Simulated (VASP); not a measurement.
# K (Im-3m) in VASP: single point with LDA

Aim: the single point of K with LDA.

Program: VASP 6.6.1. These are calculated values, not measurements. Logs are shortened: lines on timing, memory, paths and dates and some standing lists are left out, and cuts for length are marked.

### Step 1. The cell of the first run

Symmetry: Im-3m, No. 229, cubic system. The conventional cell has a = 5.051 Å, b = 5.051 Å, c = 5.051 Å, α = 90.00°, β = 90.00°, γ = 90.00°. K (site symmetry m-3m) has 14 K at 4.37 to 5.05 Å within 5.7 Å.

### Step 2. Single point, LDA

File INCAR:

```
SYSTEM = K
PREC = Accurate
ENCUT = 500
EDIFF = 1E-6
ISMEAR = -1
SIGMA = 0.1
LREAL = .FALSE.
LASPH = .TRUE.
NELM = 120
ALGO = Normal
ISIF = 2
LWAVE = .FALSE.
LCHARG = .FALSE.
NBANDS = 10
GGA_COMPAT = .FALSE.
```

File KPOINTS:

```
regular mesh
0
G
  12 12 12
  0 0 0
```

File POSCAR:

```
K
1.0
   -2.5254793573      2.5254793573      2.5254793573
    2.5254793573     -2.5254793573      2.5254793573
    2.5254793573      2.5254793573     -2.5254793573
K
1
Direct
    0.0000000000      0.0000000000      0.0000000000
```

Potentials or basis: VASP PAW LDA potentials, release 64 (K_sv).

Run with:

```sh
$ cat potpaw_LDA.64/K_sv/POTCAR > POTCAR
$ mpirun -np 1 vasp_std > vasp.out
```

OUTCAR:

```text
SYSTEM = K
   PREC = Accurate
   ENCUT = 500
   EDIFF = 1E-6
   ISMEAR = -1
   LREAL = .FALSE.
   LASPH = .TRUE.
   NELM = 120
   ISIF = 2

 ion  position               nearest neighbor table
   1  0.000  0.000  0.000-

  LATTYP: Found a body centered cubic cell.
 ALAT       =     5.0509587146

  Lattice vectors:

 A1 = (  -2.5254793573,   2.5254793573,   2.5254793573)
 A2 = (   2.5254793573,  -2.5254793573,   2.5254793573)
 A3 = (   2.5254793573,   2.5254793573,  -2.5254793573)

Analysis of symmetry for initial positions (statically):
=====================================================================
 Subroutine PRICEL returns:
 Original cell was already a primitive cell.

 Routine SETGRP: Setting up the symmetry group for a
 body centered cubic supercell.

 Subroutine GETGRP returns: Found 48 space group operations
 (whereof 48 operations were pure point group operations)
 out of a pool of 48 trial point group operations.

The static configuration has the point symmetry O_h .

Analysis of symmetry for dynamics (positions and initial velocities):
=====================================================================
 Subroutine PRICEL returns:
 Original cell was already a primitive cell.

 Routine SETGRP: Setting up the symmetry group for a
 body centered cubic supercell.

 Subroutine GETGRP returns: Found 48 space group operations
 (whereof 48 operations were pure point group operations)
 out of a pool of 48 trial point group operations.

The dynamic configuration has the point symmetry O_h .

 Subroutine INISYM returns: Found 48 space group operations
 (whereof 48 operations are pure point group operations),
 and found     1 'primitive' translations

----------------------------------------------------------------------------------------

                                     Primitive cell

  volume of cell :      64.4305

  direct lattice vectors                    reciprocal lattice vectors
    -2.525479357  2.525479357  2.525479357     0.000000000  0.197982216  0.197982216
     2.525479357 -2.525479357  2.525479357     0.197982216  0.000000000  0.197982216
     2.525479357  2.525479357 -2.525479357     0.197982216  0.197982216  0.000000000

  length of vectors
     4.374258560  4.374258560  4.374258560     0.279989135  0.279989135  0.279989135

  position of ions in fractional coordinates (direct lattice)
     0.000000000  0.000000000  0.000000000

  ion indices of the primitive-cell ions
   primitive index   ion index
                 1           1

----------------------------------------------------------------------------------------

 KPOINTS: regular mesh

Automatic generation of k-mesh.
 Grid dimensions read from file:
 generate k-points for:   12   12   12

 Generating k-lattice:

  Cartesian coordinates                     Fractional coordinates (reciprocal lattice)
     0.000000000  0.016498518  0.016498518     0.083333333  0.000000000  0.000000000
     0.016498518  0.000000000  0.016498518     0.000000000  0.083333333  0.000000000
     0.016498518  0.016498518  0.000000000     0.000000000  0.000000000  0.083333333

  Length of vectors
     0.023332428  0.023332428  0.023332428

  Shift w.r.t. Gamma in fractional coordinates (k-lattice)
     0.000000000  0.000000000  0.000000000

 Subroutine IBZKPT returns following result:
 ===========================================

 Found     72 irreducible k-points:

 Following reciprocal coordinates:
            Coordinates               Weight
  0.000000  0.000000  0.000000      1.000000
  0.083333  0.000000  0.000000     12.000000
  0.166667  0.000000  0.000000     12.000000
  0.250000  0.000000  0.000000     12.000000
  0.333333  0.000000  0.000000     12.000000
  0.416667  0.000000  0.000000     12.000000
[... 16 lines left out ...]
  0.333333  0.083333  0.083333     24.000000
  0.416667  0.083333  0.083333     12.000000
 [... further k-points ...]
   k-points           NKPTS =     72   k-points in BZ     NKDIM =     72   number of bands    NBANDS=     10
   number of dos      NEDOS =    301   number of ions     NIONS =      1
   total plane-waves  NPLWV =  32768
   dimension x,y,z NGX =    32 NGY =   32 NGZ =   32
   dimension x,y,z NGXF=    64 NGYF=   64 NGZF=   64
   ions per type =               1
   NGX,Y,Z   is equivalent  to a cutoff of  12.16, 12.16, 12.16 a.u.
   NGXF,Y,Z  is equivalent  to a cutoff of  24.32, 24.32, 24.32 a.u.
 SYSTEM =  K
   PREC   = accura    normal or accurate (medium, high low for compatibility)
   ISTART =      0    job   : 0-new  1-cont  2-samecut
   ICHARG =      2    charge: 1-file 2-atom 10-const
   ISPIN  =      1    spin polarized calculation?
   LNONCOLLINEAR =      F non collinear calculations
   LSORBIT =      F    spin-orbit coupling
   LASPH  =      T    aspherical Exc in radial PAW
   ENCUT  =  500.0 eV  36.75 Ry    6.06 a.u.   7.98  7.98  7.98*2*pi/ulx,y,z
   NELM   =    120;   NELMIN=  2; NELMDL= -5     # of ELM steps
   EDIFF  = 0.1E-05   stopping-criterion for ELM
   LREAL  =      F    real-space projection
   EDIFFG = 0.1E-04   stopping-criterion for IOM
   NSW    =      0    number of steps for IOM
   IBRION =     -1    ionic relax: 0-MD 1-quasi-New 2-CG
   NFREE  =      0    steps in history (QN), initial steepest desc. (CG)
   ISIF   =      2    stress and relaxation
   ISYM   =      2    0-nonsym 1-usesym 2-fastsym
   POTIM  = 0.5000    time-step for ionic-motion
   TEBEG  =    0.0;   TEEND  =   0.0 temperature during run
   PSTRESS=    0.0 pullay stress
   NELECT =       9.0000    total number of electrons
   NUPDOWN=      -1.0000    fix difference up-down
   EMIN   =  10.00;   EMAX   =-10.00  energy-range for DOS
   EFERMI =   0.00;   METHOD = LEGACY
   ISMEAR =    -1;   SIGMA  =   0.10  broadening in eV -4-tet -1-fermi 0-gaus
   EFERMI_NEDOS =   21; number of points for ismear=-14 and -15
   IALGO  =     38    algorithm
   IMIX   =      4    mixing-type and parameters
     AMIX     =   0.40;   BMIX     =  1.00
     AMIX_MAG =   1.60;   BMIX_MAG =  1.00
  volume/ion in A,a.u.               =      64.43       434.80
  Fermi-wavevector in a.u.,A,eV,Ry     =   0.849425  1.605181  9.816920  0.721523
  Thomas-Fermi vector in A             =   1.965244
   LORBIT       =      0    0 simple, 1 ext, 2 COOP (PROOUT), +10 PAW based schemes
   GGA     = CA    functional components
   LHFCALC =     F    Hartree Fock is set to
   AEXX    =    0.0000 exact exchange contribution
   IVDW    =     0    specifies the selected vdW correction
   LEPSILON=     F    determine dielectric tensor
   LRPA    =     F    only Hartree local field effects (RPA)
 non-spin polarized calculation
  energy-cutoff  :      500.00
  volume of cell :       64.43
 maximum number of plane-waves:      1664
   NGX = 15   NGY = 15   NGZ = 15

 number of electron       8.9999998 magnetization

 Free energy of the ion-electron system (eV)
  ---------------------------------------------------
  ext. energy  EPLUGINS =         0.00000000
  ---------------------------------------------------
  free energy    TOTEN  =        -1.17679967 eV

  energy without entropy =       -1.15175658  energy(sigma->0) =       -1.16427812

 E-fermi :  -0.0135     XC(G=0):  -6.2209

 val. band max:       -0.0402064606   @ k =   0.2500   0.2500   0.0000
 cond. band min:       0.0245360442   @ k =   0.3333   0.1667   0.0000
 fundamental gap:      0.0647425049
 Fermi energy:        -0.0134816093

 k-point     1 :       0.0000    0.0000    0.0000
  band No.  band energies     occupation
      1     -31.7530      2.00000
      2     -15.4201      2.00000
      3     -15.4201      2.00000
      4     -15.4201      2.00000
      5      -2.3696      2.00000
      6       4.2681      0.00000
      7       4.2681      0.00000
      8       4.2681      0.00000
      9       5.2949      0.00000
     10       5.2949      0.00000

 k-point     2 :       0.0833    0.0000    0.0000
  band No.  band energies     occupation
      1     -31.7525      2.00000
      2     -15.4278      2.00000
      3     -15.4226      2.00000
      4     -15.4201      2.00000
      5      -2.2725      2.00000
      6       4.1502      0.00000
      7       4.1544      0.00000
      8       4.3497      0.00000
      9       5.1356      0.00000
     10       5.2773      0.00000

 k-point     3 :       0.1667    0.0000    0.0000
  band No.  band energies     occupation
      1     -31.7510      2.00000
      2     -15.4487      2.00000
      3     -15.4294      2.00000
      4     -15.4202      2.00000
      5      -1.9868      2.00000
      6       3.6788      0.00000
      7       3.8844      0.00000
      8       4.5920      0.00000
      9       5.0292      0.00000
     10       5.2551      0.00000

 k-point     4 :       0.2500    0.0000    0.0000
  band No.  band energies     occupation
      1     -31.7489      2.00000
      2     -15.4769      2.00000
      3     -15.4387      2.00000
      4     -15.4202      2.00000
      5      -1.5289      2.00000
      6       2.9691      0.00000
      7       3.5802      0.00000
      8       4.9873      0.00000
      9       5.0984      0.00000
     10       5.2856      0.00000
[... 222 lines left out ...]
 k-point    22 :       0.2500    0.0833    0.0833
  band No.  band energies     occupation
      1     -31.7465      2.00000
      2     -15.5057      2.00000
      3     -15.4480      2.00000
      4     -15.4268      2.00000
      5      -0.7539      1.99878
      6       2.2366      0.00000
      7       2.9488      0.00000
      8       5.1679      0.00000
      9       5.4691      0.00000
     10       5.5725      0.00000

 k-point    23 :       0.3333    0.0833    0.0833
  band No.  band energies     occupation
      1     -31.7451      2.00000
      2     -15.5195      2.00000
      3     -15.4578      2.00000
      4     -15.4273      2.00000
      5      -0.0537      1.19859
      6       1.5104      0.00000
      7       2.7974      0.00000
      8       4.9797      0.00000
      9       5.7443      0.00000
     10       5.7978      0.00000

 k-point    24 :       0.4167    0.0833    0.0833
  band No.  band energies     occupation
      1     -31.7447      2.00000
      2     -15.5243      2.00000
      3     -15.4615      2.00000
      4     -15.4274      2.00000
      5       0.5786      0.00535
      6       0.8750      0.00028
      7       2.7464      0.00000
      8       4.8620      0.00000
      9       5.8442      0.00000
     10       5.9570      0.00000

 [... further k-points ...]

------------------------ aborting loop because EDIFF is reached ----------------------------------------

  FORCE on cell =-STRESS in cart. coord.  units (eV):
  Direction    XX          YY          ZZ          XY          YZ          ZX
  --------------------------------------------------------------------------------------
  -------------------------------------------------------------------------------------
  Total       -0.0109342     -0.0109342     -0.0109342      0.0000000     -0.0000000      0.0000000
  in kB       -0.2718976     -0.2718976     -0.2718976      0.0000000     -0.0000000      0.0000000
  external PRESSURE =      -0.2718976 kB  Pullay stress =       0.0000000 kB

 VOLUME and BASIS-vectors are now :
 -----------------------------------------------------------------------------
  energy-cutoff  :      500.00
  volume of cell :       64.43
      direct lattice vectors                 reciprocal lattice vectors
    -2.525479357  2.525479357  2.525479357     0.000000000  0.197982216  0.197982216
     2.525479357 -2.525479357  2.525479357     0.197982216  0.000000000  0.197982216
     2.525479357  2.525479357 -2.525479357     0.197982216  0.197982216  0.000000000

 POSITION                                       TOTAL-FORCE (eV/Angst)
 -----------------------------------------------------------------------------------
      0.00000      0.00000      0.00000         0.000000     -0.000000      0.000000
 -----------------------------------------------------------------------------------
    total drift:                                0.000000      0.000000     -0.000000

  FREE ENERGIE OF THE ION-ELECTRON SYSTEM (eV)
  ---------------------------------------------------
  free  energy   TOTEN  =        -1.1767996686 eV

  energy  without entropy=       -1.1517565758  energy(sigma->0) =       -1.16427812
```

Run time: 19 s. Hardware: 1 thread of Intel Xeon 8481C, shared host; peak memory 0.17 GiB.

Results:

```
Free energy            : -1.1768 eV
Pressure               : 0.0 GPa
Band gap on the k mesh : zero (an odd number of electrons rules out a gap without spin polarisation)
```

Levels at points of the mesh, in eV from the Fermi level:
```tsv
k point	band 1	band 2	band 3	band 4	band 5	band 6	band 7	band 8	band 9
(0.00, 0.00, 0.00)	-31.74	-15.41	-15.41	-15.41	-2.36	4.28	4.28	4.28	5.31
(0.50, 0.00, 0.00)	-31.73	-15.52	-15.44	-15.41	0.40	0.81	3.11	5.01	5.84
(0.50, 0.50, 0.50)	-31.72	-15.49	-15.49	-15.49	1.60	1.60	3.83	3.83	3.83
```

The gap in the log of VASP goes by the Fermi energy; the results here count the filled bands.